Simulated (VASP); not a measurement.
# RbCo3Ag (Pm-3m) in VASP: further runs

Runs on RbCo3Ag. Level: PBE. Tasks: single point, relaxation of cell and atoms.

All numbers are computed with VASP 6.6.1; they aren't measurements. Logs are shortened: lines on timing, memory, paths and dates and some standing lists are left out, and cuts for length are marked.

**1. The cell of the first run**

Symmetry: Pm-3m, No. 221, cubic system. Conventional cell: a = 4.965 Å, b = 4.965 Å, c = 4.965 Å, α = 90.00°, β = 90.00°, γ = 90.00°. Within 4.6 Å of Rb (site symmetry m-3m) lie 12 Co at 3.51 Å and 8 Ag at 4.30 Å. Within 3.3 Å of Co (site symmetry 4/mmm) lie 2 Ag at 2.48 Å. Within 3.3 Å of Ag (site symmetry m-3m) lie 6 Co at 2.48 Å.

The cell was generated, and may not be a known phase.

**2. Single point, PBE, collinear spin, ferromagnetic start**

Input file INCAR:

```
PREC = Accurate
ENCUT = 520
EDIFF = 1E-6
ISMEAR = 0
SIGMA = 0.1
LREAL = False
LASPH = True
NELM = 150
ALGO = Normal
ISIF = 2
LWAVE = False
LCHARG = False
ISPIN = 2
MAGMOM = 0 3 3 3 0
LORBIT = 11
LMAXMIX = 4
GGA = PE
NBANDS = 36
```

Input file KPOINTS:

```
regular mesh
0
Gamma
  4 4 4
```

Input file POSCAR:

```
RbCo3Ag
1.0
    4.9654369083      0.0000000000      0.0000000000
    0.0000000000      4.9654369083      0.0000000000
    0.0000000000      0.0000000000      4.9654369083
Rb Co Ag
1 3 1
Direct
    0.0000000000      0.0000000000      0.0000000000
    0.5000000000      0.0000000000      0.5000000000
    0.5000000000      0.5000000000      0.0000000000
    0.0000000000      0.5000000000      0.5000000000
    0.5000000000      0.5000000000      0.5000000000
```

Potentials or basis: VASP PAW PBE potentials, release 64 (Rb_sv, Co, Ag).

Launch:

```
$ cat potpaw_PBE.64/Rb_sv/POTCAR potpaw_PBE.64/Co/POTCAR potpaw_PBE.64/Ag/POTCAR > POTCAR
$ mpirun -np 1 vasp_std > vasp.out
```

OUTCAR:

```text
PREC = Accurate
   ENCUT = 520
   EDIFF = 1E-6
   ISMEAR = 0
   LREAL = False
   LASPH = True
   NELM = 150
   ISIF = 2
   ISPIN = 2
   LORBIT = 11
   GGA = PE

 ion  position               nearest neighbor table
   1  0.000  0.000  0.000-   2 3.51   3 3.51   4 3.51   2 3.51   4 3.51   3 3.51   4 3.51   4 3.51
                             2 3.51   3 3.51   2 3.51   3 3.51   5 4.30   5 4.30   5 4.30   5 4.30
   2  0.500  0.000  0.500-   5 2.48   5 2.48   1 3.51   1 3.51   1 3.51   1 3.51
   3  0.500  0.500  0.000-   5 2.48   5 2.48   1 3.51   1 3.51   1 3.51   1 3.51
   4  0.000  0.500  0.500-   5 2.48   5 2.48   1 3.51   1 3.51   1 3.51   1 3.51
   5  0.500  0.500  0.500-   2 2.48   3 2.48   4 2.48   3 2.48   2 2.48   4 2.48   1 4.30   1 4.30
                             1 4.30   1 4.30   1 4.30   1 4.30   1 4.30   1 4.30

  LATTYP: Found a simple cubic cell.
 ALAT       =     4.9654369083

  Lattice vectors:

 A1 = (   4.9654369083,   0.0000000000,   0.0000000000)
 A2 = (   0.0000000000,   4.9654369083,   0.0000000000)
 A3 = (   0.0000000000,   0.0000000000,   4.9654369083)

Analysis of symmetry for initial positions (statically):
=====================================================================
 Subroutine PRICEL returns:
 Original cell was already a primitive cell.

 Routine SETGRP: Setting up the symmetry group for a
 simple cubic supercell.

 Subroutine GETGRP returns: Found 48 space group operations
 (whereof 48 operations were pure point group operations)
 out of a pool of 48 trial point group operations.

The static configuration has the point symmetry O_h .

Analysis of symmetry for dynamics (positions and initial velocities):
=====================================================================
 Subroutine PRICEL returns:
 Original cell was already a primitive cell.

 Routine SETGRP: Setting up the symmetry group for a
 simple cubic supercell.

 Subroutine GETGRP returns: Found 48 space group operations
 (whereof 48 operations were pure point group operations)
 out of a pool of 48 trial point group operations.

The dynamic configuration has the point symmetry O_h .

Analysis of structural, dynamic, and magnetic symmetry:
=====================================================================
 Subroutine PRICEL returns:
 Original cell was already a primitive cell.

 Routine SETGRP: Setting up the symmetry group for a
 simple cubic supercell.

 Subroutine GETGRP returns: Found 48 space group operations
 (whereof 48 operations were pure point group operations)
 out of a pool of 48 trial point group operations.

The overall configuration has the point symmetry O_h .

 Subroutine INISYM returns: Found 48 space group operations
 (whereof 48 operations are pure point group operations),
 and found     1 'primitive' translations

----------------------------------------------------------------------------------------

                                     Primitive cell

  volume of cell :     122.4256

  direct lattice vectors                    reciprocal lattice vectors
     4.965436908  0.000000000  0.000000000     0.201392147  0.000000000  0.000000000
     0.000000000  4.965436908  0.000000000     0.000000000  0.201392147  0.000000000
     0.000000000  0.000000000  4.965436908     0.000000000  0.000000000  0.201392147

  length of vectors
     4.965436908  4.965436908  4.965436908     0.201392147  0.201392147  0.201392147

  position of ions in fractional coordinates (direct lattice)
     0.000000000  0.000000000  0.000000000
     0.500000000  0.000000000  0.500000000
     0.500000000  0.500000000  0.000000000
     0.000000000  0.500000000  0.500000000
     0.500000000  0.500000000  0.500000000

  ion indices of the primitive-cell ions
   primitive index   ion index
                 1           1
                 2           2
                 3           3
                 4           4
                 5           5

----------------------------------------------------------------------------------------

 KPOINTS: regular mesh

Automatic generation of k-mesh.
 Grid dimensions read from file:
[... 26 lines left out ...]
  0.500000  0.250000  0.000000     12.000000
  0.500000  0.500000  0.000000      3.000000
  0.250000  0.250000  0.250000      8.000000
  0.500000  0.250000  0.250000     12.000000
  0.500000  0.500000  0.250000      6.000000
  0.500000  0.500000  0.500000      1.000000
   k-points           NKPTS =     10   k-points in BZ     NKDIM =     10   number of bands    NBANDS=     36
   number of dos      NEDOS =    301   number of ions     NIONS =      5
   total plane-waves  NPLWV =  64000
   dimension x,y,z NGX =    40 NGY =   40 NGZ =   40
   dimension x,y,z NGXF=    80 NGYF=   80 NGZF=   80
   ions per type =               1   3   1
   NGX,Y,Z   is equivalent  to a cutoff of  13.39, 13.39, 13.39 a.u.
   NGXF,Y,Z  is equivalent  to a cutoff of  26.78, 26.78, 26.78 a.u.
 SYSTEM =  unknown system
   PREC   = accura    normal or accurate (medium, high low for compatibility)
   ISTART =      0    job   : 0-new  1-cont  2-samecut
   ICHARG =      2    charge: 1-file 2-atom 10-const
   ISPIN  =      2    spin polarized calculation?
   LNONCOLLINEAR =      F non collinear calculations
   LSORBIT =      F    spin-orbit coupling
   LASPH  =      T    aspherical Exc in radial PAW
   ENCUT  =  520.0 eV  38.22 Ry    6.18 a.u.   9.23  9.23  9.23*2*pi/ulx,y,z
   NELM   =    150;   NELMIN=  2; NELMDL= -5     # of ELM steps
   EDIFF  = 0.1E-05   stopping-criterion for ELM
   LREAL  =      F    real-space projection
   EDIFFG = 0.1E-04   stopping-criterion for IOM
   NSW    =      0    number of steps for IOM
   IBRION =     -1    ionic relax: 0-MD 1-quasi-New 2-CG
   NFREE  =      0    steps in history (QN), initial steepest desc. (CG)
   ISIF   =      2    stress and relaxation
   ISYM   =      2    0-nonsym 1-usesym 2-fastsym
   POTIM  = 0.5000    time-step for ionic-motion
   TEBEG  =    0.0;   TEEND  =   0.0 temperature during run
   PSTRESS=    0.0 pullay stress
   NELECT =      47.0000    total number of electrons
   NUPDOWN=      -1.0000    fix difference up-down
   EMIN   =  10.00;   EMAX   =-10.00  energy-range for DOS
   EFERMI =   0.00;   METHOD = LEGACY
   ISMEAR =     0;   SIGMA  =   0.10  broadening in eV -4-tet -1-fermi 0-gaus
   EFERMI_NEDOS =   21; number of points for ismear=-14 and -15
   IALGO  =     38    algorithm
   IMIX   =      4    mixing-type and parameters
     AMIX     =   0.40;   BMIX     =  1.00
     AMIX_MAG =   1.60;   BMIX_MAG =  1.00
  volume/ion in A,a.u.               =      24.49       165.23
  Fermi-wavevector in a.u.,A,eV,Ry     =   1.189826  2.248444 19.261564  1.415685
  Thomas-Fermi vector in A             =   2.325924
   LORBIT       =     11    0 simple, 1 ext, 2 COOP (PROOUT), +10 PAW based schemes
   GGA     = PE    functional components
   LHFCALC =     F    Hartree Fock is set to
   AEXX    =    0.0000 exact exchange contribution
   IVDW    =     0    specifies the selected vdW correction
   LEPSILON=     F    determine dielectric tensor
   LRPA    =     F    only Hartree local field effects (RPA)
 spin polarized calculation
 Gauss-broadening in eV      SIGMA  =   0.10
  energy-cutoff  :      520.00
  volume of cell :      122.43
 maximum number of plane-waves:      3328
 NGX is ok and might be reduce to    40

 number of electron      46.9999972 magnetization       6.8015905

 Free energy of the ion-electron system (eV)
  ---------------------------------------------------
  ext. energy  EPLUGINS =         0.00000000
  ---------------------------------------------------
  free energy    TOTEN  =       -17.44982069 eV

  energy without entropy =      -17.39900466  energy(sigma->0) =      -17.42441268

 E-fermi :   3.2491     XC(G=0):  -9.3847

 val. band max:        3.2343563137   @ k =   0.2500   0.2500   0.2500
 cond. band min:       3.2529021307   @ k =   0.5000   0.5000   0.2500
 fundamental gap:      0.0185458171
 Fermi energy:         3.2490863716

 spin component 1

 k-point     1 :       0.0000    0.0000    0.0000
  band No.  band energies     occupation
      1     -23.2092      1.00000
      2      -7.3713      1.00000
      3      -7.3713      1.00000
      4      -7.3713      1.00000
      5      -2.6768      1.00000
      6      -2.6768      1.00000
[... 369 lines left out ...]
     34      11.5086      0.00000
     35      12.2619      0.00000
 Fermi energy:         3.2490863716

 spin component 2

 k-point     1 :       0.0000    0.0000    0.0000
  band No.  band energies     occupation
      1     -23.2125      1.00000
      2      -7.3803      1.00000
      3      -7.3803      1.00000
      4      -7.3803      1.00000
      5      -2.4756      1.00000
      6      -2.4756      1.00000
[... 369 lines left out ...]
     34      11.5005      0.00000
     35      12.3681      0.00000
 [bands above 35 left out]

------------------------ aborting loop because EDIFF is reached ----------------------------------------

  FORCE on cell =-STRESS in cart. coord.  units (eV):
  Direction    XX          YY          ZZ          XY          YZ          ZX
  --------------------------------------------------------------------------------------
  -------------------------------------------------------------------------------------
  Total        0.1233966      0.1233966      0.1233966     -0.0000000     -0.0000000     -0.0000000
  in kB        1.6148846      1.6148846      1.6148846     -0.0000000     -0.0000000     -0.0000000
  external PRESSURE =       1.6148846 kB  Pullay stress =       0.0000000 kB

 VOLUME and BASIS-vectors are now :
 -----------------------------------------------------------------------------
  energy-cutoff  :      520.00
  volume of cell :      122.43
      direct lattice vectors                 reciprocal lattice vectors
     4.965436908  0.000000000  0.000000000     0.201392147  0.000000000  0.000000000
     0.000000000  4.965436908  0.000000000     0.000000000  0.201392147  0.000000000
     0.000000000  0.000000000  4.965436908     0.000000000  0.000000000  0.201392147

 POSITION                                       TOTAL-FORCE (eV/Angst)
 -----------------------------------------------------------------------------------
      0.00000      0.00000      0.00000         0.000000      0.000000      0.000000
      2.48272      0.00000      2.48272         0.000000      0.000000      0.000000
      2.48272      2.48272      0.00000         0.000000      0.000000      0.000000
      0.00000      2.48272      2.48272         0.000000      0.000000      0.000000
      2.48272      2.48272      2.48272         0.000000      0.000000      0.000000
 -----------------------------------------------------------------------------------
    total drift:                               -0.000000      0.000000     -0.000000

  FREE ENERGIE OF THE ION-ELECTRON SYSTEM (eV)
  ---------------------------------------------------
  free  energy   TOTEN  =       -17.4498206894 eV

  energy  without entropy=      -17.3990046612  energy(sigma->0) =      -17.42441268

 total charge

# of ion       s       p       d       tot
------------------------------------------
    1        1.954   5.329   0.044   7.326
    2        0.446   0.172   7.148   7.766
    3        0.446   0.172   7.148   7.766
    4        0.446   0.172   7.148   7.766
    5        0.586   0.487   9.006  10.080
--------------------------------------------------
tot          3.879   6.332  30.494  40.705

 magnetization (x)

# of ion       s       p       d       tot
------------------------------------------
    1       -0.001   0.002  -0.004  -0.003
    2        0.059   0.001   2.130   2.190
    3        0.059   0.001   2.130   2.190
    4        0.059   0.001   2.130   2.190
    5       -0.024  -0.032   0.149   0.093
--------------------------------------------------
tot          0.153  -0.026   6.534   6.661
```

Run time: 2 min. Hardware: 1 thread of Intel Xeon 8481C, shared host; peak memory 0.32 GiB.

Results:

```
Free energy                                           : -17.4498 eV
Pressure                                              : 0.2 GPa
Net moment                                            : 6.80 μB per cell
Site moments                                          : Rb -0.00; Co +2.19; Ag +0.09 μB
Valence electrons inside the program's atomic spheres : Rb 7.33; Co 7.77; Ag 10.08
```

(Continued in part 2 of 3.)
